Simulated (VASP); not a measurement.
CrSiB3:

```
Cr Si B
1.0
     3.79859    0.00000    0.00000
    -1.89930    3.28968    0.00000
     0.00000    0.00000    4.22684
Cr Si B
1 1 3
Cartesian
  0.0000 2.1931 0.0000
  1.8993 1.0966 0.0000
  0.0000 2.1931 2.1134
  0.0000 0.0000 0.0000
  0.0000 0.0000 2.1134
```

The cell was built from a structure type or drawn by symmetry, and may not be a known phase.

```yaml
Program: VASP 6.6.1
Task: relaxation of cell and atoms
Functional: PBE
Potentials_or_basis: VASP PAW PBE potentials, release 64 (Cr_pv, Si, B)
Cutoff: 600 eV
k_mesh: 12 × 12 × 10
Occupations: gaussian, width 0.1 eV
Spin: no spin polarisation
```

At the start: pressure -0.1 GPa; volume 10.56 Å³/atom.

Task: Where does the relaxation end?

Result: Over 11 steps the energy falls by 21.2 meV/atom and the volume is 10.53 Å³/atom (-0.4 %); space group P-6m2 (No. 187, to 0.1 Å) before and after.

The path:
```tsv
step	energy change (eV)	largest force (eV/Å)	pressure (GPa)	volume (Å³)
1	0.0000	0.0000	-0.05	52.82
2	-0.0410	0.0000	-0.29	52.78
3	-0.1053	0.0000	0.31	52.55
4	-0.1055	0.0000	0.26	52.56
5	-0.0927	0.0000	-0.33	52.69
6	-0.1056	0.0000	0.22	52.57
7	-0.1046	0.0000	-0.03	52.62
8	-0.1057	0.0000	0.18	52.58
9	-0.1057	0.0000	0.13	52.59
10	-0.1057	0.0000	-0.16	52.69
11	-0.1058	0.0000	0.01	52.63
```

Final structure:
```cif
data_structure
_symmetry_space_group_name_H-M 'P 1'
_symmetry_Int_Tables_number 1
_cell_length_a 3.9053
_cell_length_b 3.9053
_cell_length_c 3.9850
_cell_angle_alpha 90.000
_cell_angle_beta 90.000
_cell_angle_gamma 120.000
_cell_volume 52.63
loop_
_atom_site_label
_atom_site_type_symbol
_atom_site_fract_x
_atom_site_fract_y
_atom_site_fract_z
_atom_site_occupancy
Cr1 Cr 0.33333 0.66667 0.00000 1
Si1 Si 0.66667 0.33333 0.00000 1
B1 B 0.33333 0.66667 0.50000 1
B2 B 0.00000 0.00000 0.00000 1
B3 B 0.00000 0.00000 0.50000 1
```

Caveat: the run has no spin polarisation.

Cost: the PBE cell relaxation behind this (5 atoms in its input) needed 6.2 min of wall time on one MPI rank of Intel Xeon 6975P-C (Granite Rapids). Command: `mpirun -np 1 vasp_std > vasp.out`. The host was shared with other jobs, which can slow a run.
